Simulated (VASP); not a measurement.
# AlZnAsS (an interface model) in VASP: single point with PBE

Aim: the single point of AlZnAsS (an interface model) with PBE.

Program: VASP 6.6.1. These are calculated values, not measurements. Logs are shortened: lines on timing, memory, paths and dates and some standing lists are left out, and cuts for length are marked.

### 1 The cell of the first run

The cell holds layers of an interface, 8 atoms: a = 4.050 Å, b = 5.728 Å, c = 7.800 Å, α = 90.00°, β = 90.00°, γ = 90.00°.

### 2 Single point, PBE

The input, INCAR:

```
SYSTEM = AlZnAsS
ALGO     = Normal         ! electronic algorithm
EDIFF    = 1E-6           ! SCF threshold, eV
ENCUT    = 400            ! plane-wave cutoff, eV
GGA      = PE             ! functional
GGA_COMPAT= .False.      
ISIF     = 2              ! what is computed and relaxed
ISMEAR   = 0              ! smearing method
LASPH    = .True.         ! aspherical terms in the spheres
LCHARG   = .False.        ! write CHGCAR
LREAL    = .False.        ! projectors in reciprocal space
LWAVE    = .False.        ! write WAVECAR
NBANDS   = 36             ! bands
NELM     = 120            ! most SCF steps
PREC     = Accurate       ! precision mode
SIGMA    = 0.03           ! smearing width, eV
```

The input, KPOINTS:

```
k-points
0
Gamma
  6 6 4
  0 0 0
```

The input, POSCAR:

```
AlZnAsS
1.0
    4.0501042805      0.0000000000      0.0000000000
    0.0000000000      5.7277124269      0.0000000000
    0.0000000000      0.0000000000      7.7997161884
Al As Zn S
2 2 2 2
Direct
    0.0000000000     -0.0113379703      0.0001694701
    0.5000000000      0.4886620297      0.2594642117
    0.5000000000      0.2383443822      0.0008992337
    0.0000000000      0.7383443822      0.2587344481
    0.0000000000      0.0124141458      0.5012339757
    0.5000000000      0.5124141458      0.7583997061
    0.5000000000      0.2605794423      0.5083489673
    0.0000000000      0.7605794423      0.7512847145
```

Potentials or basis: VASP PAW PBE potentials, release 64 (Al, As, Zn, S).

Command:

```bash
$ cat potpaw_PBE.64/Al/POTCAR potpaw_PBE.64/As/POTCAR potpaw_PBE.64/Zn/POTCAR potpaw_PBE.64/S/POTCAR > POTCAR
$ mpirun -np 1 vasp_std > vasp.out
```

OUTCAR:

```text
SYSTEM = AlZnAsS
   EDIFF = 1E-6
   ENCUT = 400
   GGA = PE
   ISIF = 2
   ISMEAR = 0
   LASPH = .True.
   LREAL = .False.
   NELM = 120
   PREC = Accurate

 ion  position               nearest neighbor table
   1  0.000  0.989  0.000-   8 2.34   4 2.47   3 2.48   3 2.48
   2  0.500  0.489  0.259-   7 2.34   3 2.47   4 2.48   4 2.48
   3  0.500  0.238  0.001-   6 2.46   2 2.47   1 2.48   1 2.48
   4  0.000  0.738  0.259-   5 2.46   1 2.47   2 2.48   2 2.48
   5  0.000  0.012  0.501-   8 2.43   4 2.46   7 2.47   7 2.47
   6  0.500  0.512  0.758-   7 2.43   3 2.46   8 2.47   8 2.47
   7  0.500  0.261  0.508-   2 2.34   6 2.43   5 2.47   5 2.47
   8  0.000  0.761  0.751-   1 2.34   5 2.43   6 2.47   6 2.47

  LATTYP: Found a simple orthorhombic cell.
 ALAT       =     4.0501042805
 B/A-ratio  =     1.4142135684
 C/A-ratio  =     1.9258062628

  Lattice vectors:

 A1 = (   4.0501042805,   0.0000000000,   0.0000000000)
 A2 = (   0.0000000000,   5.7277124269,   0.0000000000)
 A3 = (   0.0000000000,   0.0000000000,   7.7997161884)

Analysis of symmetry for initial positions (statically):
=====================================================================
 Subroutine PRICEL returns:
 Original cell was already a primitive cell.

 Routine SETGRP: Setting up the symmetry group for a
 simple orthorhombic supercell.

 Subroutine GETGRP returns: Found  4 space group operations
 (whereof  2 operations were pure point group operations)
 out of a pool of  8 trial point group operations.

The static configuration has the point symmetry C_1h.
 The point group associated with its full space group is C_2v.

Analysis of symmetry for dynamics (positions and initial velocities):
=====================================================================
 Subroutine PRICEL returns:
 Original cell was already a primitive cell.

 Routine SETGRP: Setting up the symmetry group for a
 simple orthorhombic supercell.

 Subroutine GETGRP returns: Found  4 space group operations
 (whereof  2 operations were pure point group operations)
 out of a pool of  8 trial point group operations.

The dynamic configuration has the point symmetry C_1h.
 The point group associated with its full space group is C_2v.

 Subroutine INISYM returns: Found  4 space group operations
 (whereof  2 operations are pure point group operations),
 and found     1 'primitive' translations

----------------------------------------------------------------------------------------

[... 110 lines left out ...]
   ISIF   =      2    stress and relaxation
   ISYM   =      2    0-nonsym 1-usesym 2-fastsym
   POTIM  = 0.5000    time-step for ionic-motion
   TEBEG  =    0.0;   TEEND  =   0.0 temperature during run
   PSTRESS=    0.0 pullay stress
   NELECT =      52.0000    total number of electrons
   NUPDOWN=      -1.0000    fix difference up-down
   EMIN   =  10.00;   EMAX   =-10.00  energy-range for DOS
   EFERMI =   0.00;   METHOD = LEGACY
   ISMEAR =     0;   SIGMA  =   0.03  broadening in eV -4-tet -1-fermi 0-gaus
   EFERMI_NEDOS =   21; number of points for ismear=-14 and -15
   IALGO  =     38    algorithm
   IMIX   =      4    mixing-type and parameters
     AMIX     =   0.40;   BMIX     =  1.00
     AMIX_MAG =   1.60;   BMIX_MAG =  1.00
  volume/ion in A,a.u.               =      22.62       152.63
  Fermi-wavevector in a.u.,A,eV,Ry     =   1.080357  2.041578 15.880323  1.167171
  Thomas-Fermi vector in A             =   2.216346
   LORBIT       =      0    0 simple, 1 ext, 2 COOP (PROOUT), +10 PAW based schemes
   GGA     = PE    functional components
   LHFCALC =     F    Hartree Fock is set to
   AEXX    =    0.0000 exact exchange contribution
   IVDW    =     0    specifies the selected vdW correction
   LEPSILON=     F    determine dielectric tensor
   LRPA    =     F    only Hartree local field effects (RPA)
 non-spin polarized calculation
 Gauss-broadening in eV      SIGMA  =   0.03
  energy-cutoff  :      400.00
  volume of cell :      180.94
 maximum number of plane-waves:      3311
 NGX is ok and might be reduce to    28
   NGX = 13   NGY = 19   NGZ = 25

 number of electron      52.0000054 magnetization

 Free energy of the ion-electron system (eV)
  ---------------------------------------------------
  ext. energy  EPLUGINS =         0.00000000
  ---------------------------------------------------
  free energy    TOTEN  =       -32.42578358 eV

  energy without entropy =      -32.42578358  energy(sigma->0) =      -32.42578358

 E-fermi :   2.9401     XC(G=0):  -9.0416

 val. band max:        2.7869280874   @ k =   0.0000   0.0000   0.5000
 cond. band min:       4.0978944136   @ k =   0.0000   0.0000   0.0000
 fundamental gap:      1.3109663263
 Fermi energy:         2.9400830583

 k-point     1 :       0.0000    0.0000    0.0000
  band No.  band energies     occupation
      1     -10.3388      2.00000
      2      -9.7960      2.00000
      3      -7.9457      2.00000
      4      -7.0808      2.00000
      5      -3.8963      2.00000
      6      -3.8878      2.00000
[... 925 lines left out ...]
     35       8.8826      0.00000
     36       9.0385      0.00000

 [... further k-points ...]

------------------------ aborting loop because EDIFF is reached ----------------------------------------

  FORCE on cell =-STRESS in cart. coord.  units (eV):
  Direction    XX          YY          ZZ          XY          YZ          ZX
  --------------------------------------------------------------------------------------
  -------------------------------------------------------------------------------------
  Total       -3.4690284     -3.2136934     -0.5948391      0.0000000      0.0000000      0.0000000
  in kB      -30.7179498    -28.4569803     -5.2672495      0.0000000      0.0000000      0.0000000
  external PRESSURE =     -21.4807265 kB  Pullay stress =       0.0000000 kB

 VOLUME and BASIS-vectors are now :
 -----------------------------------------------------------------------------
  energy-cutoff  :      400.00
  volume of cell :      180.94
      direct lattice vectors                 reciprocal lattice vectors
     4.050104281  0.000000000  0.000000000     0.246907223  0.000000000  0.000000000
     0.000000000  5.727712427  0.000000000     0.000000000  0.174589771  0.000000000
     0.000000000  0.000000000  7.799716188     0.000000000  0.000000000  0.128209793

 POSITION                                       TOTAL-FORCE (eV/Angst)
 -----------------------------------------------------------------------------------
      0.00000      5.66277      0.00132         0.000000     -0.011375     -0.014212
      2.02505      2.79892      2.02375         0.000000     -0.011375      0.014212
      2.02505      1.36517      0.00701         0.000000     -0.001485      0.002609
      0.00000      4.22902      2.01806         0.000000     -0.001485     -0.002609
      0.00000      0.07110      3.90948         0.000000      0.004361     -0.001228
      2.02505      2.93496      5.91530         0.000000      0.004361      0.001228
      2.02505      1.49252      3.96498         0.000000      0.008498     -0.014317
      0.00000      4.35638      5.85981         0.000000      0.008498      0.014317
 -----------------------------------------------------------------------------------
    total drift:                                0.000000     -0.000480      0.000023

  FREE ENERGIE OF THE ION-ELECTRON SYSTEM (eV)
  ---------------------------------------------------
  free  energy   TOTEN  =       -32.4257835781 eV

  energy  without entropy=      -32.4257835781  energy(sigma->0) =      -32.42578358
```

OSZICAR:

```text
N       E                     dE             d eps       ncg     rms          rms(c)
DAV:   1     0.287100583885E+03    0.28710E+03   -0.18611E+04  3456   0.115E+03
DAV:   2    -0.420126326600E+00   -0.28752E+03   -0.27316E+03  3680   0.274E+02
DAV:   3    -0.330043345951E+02   -0.32584E+02   -0.32242E+02  3980   0.971E+01
DAV:   4    -0.340035126376E+02   -0.99918E+00   -0.99582E+00  4292   0.178E+01
DAV:   5    -0.340224313953E+02   -0.18919E-01   -0.18907E-01  4188   0.249E+00    0.940E+00
DAV:   6    -0.325046669849E+02    0.15178E+01   -0.27558E+00  5316   0.414E+01    0.701E+00
DAV:   7    -0.324286908659E+02    0.75976E-01   -0.28185E+00  4064   0.753E+00    0.320E+00
DAV:   8    -0.324229980894E+02    0.56928E-02   -0.18385E-01  4716   0.369E+00    0.126E+00
DAV:   9    -0.324253615914E+02   -0.23635E-02   -0.23787E-02  4676   0.212E+00    0.228E-01
DAV:  10    -0.324252395046E+02    0.12209E-03   -0.44546E-03  4460   0.738E-01    0.125E-01
DAV:  11    -0.324257066019E+02   -0.46710E-03   -0.14361E-03  3824   0.181E-01    0.614E-02
DAV:  12    -0.324257573559E+02   -0.50754E-04   -0.13089E-04  4480   0.791E-02    0.326E-02
DAV:  13    -0.324257806836E+02   -0.23328E-04   -0.70726E-05  3984   0.877E-02    0.895E-03
DAV:  14    -0.324257830617E+02   -0.23781E-05   -0.11330E-05  4148   0.356E-02    0.530E-03
DAV:  15    -0.324257835781E+02   -0.51636E-06   -0.23704E-06  3512   0.115E-02
   1 F= -.32425784E+02 E0= -.32425784E+02  d E =-.565662E-15
```

Run time: 3.9 min. Hardware: 1 thread of Intel Xeon Platinum 8488C (Sapphire Rapids), shared host; peak memory 0.35 GiB.

Results:

```yaml
Free_energy: -32.4258 eV
Pressure: -2.1 GPa
Largest_force: 0.018 eV/Å
Band_gap_on_the_k_mesh: 1.31 eV (least direct gap 1.35 eV)
```

Forces on the atoms (eV/Å):
```
Al   0.000 -0.011 -0.014
Al   0.000 -0.011  0.014
As   0.000 -0.001  0.003
As   0.000 -0.001 -0.003
Zn   0.000  0.004 -0.001
Zn   0.000  0.004  0.001
S    0.000  0.008 -0.014
S    0.000  0.008  0.014
```

Levels at points of the mesh, in eV from the valence-band top:
```csv
k point,band 22,band 23,band 24,band 25,band 26,band 27,band 28,band 29,band 30,band 31
"(0.00, 0.00, 0.00)",-1.61,-0.97,-0.39,-0.31,-0.04,1.31,2.08,2.96,3.62,3.63
"(0.50, 0.00, 0.00)",-2.67,-2.12,-2.12,-0.69,-0.69,2.09,2.09,2.71,2.71,3.92
"(0.00, 0.50, 0.00)",-1.90,-0.76,-0.76,-0.62,-0.62,2.04,2.04,3.20,3.20,3.79
"(0.50, 0.50, 0.00)",-2.99,-1.03,-1.03,-0.86,-0.86,2.31,2.31,4.55,4.55,4.95
"(0.00, 0.00, 0.50)",-1.91,-1.59,-0.83,-0.76,0.00,2.49,2.76,2.78,3.08,4.52
"(0.50, 0.00, 0.50)",-2.87,-2.08,-2.08,-1.51,-1.51,3.05,3.05,3.47,3.47,3.73
"(0.00, 0.50, 0.50)",-1.99,-1.03,-1.03,-0.81,-0.81,2.65,2.65,3.26,3.26,4.65
"(0.50, 0.50, 0.50)",-2.34,-1.95,-1.95,-1.21,-1.21,3.46,3.46,4.08,4.08,4.35
```
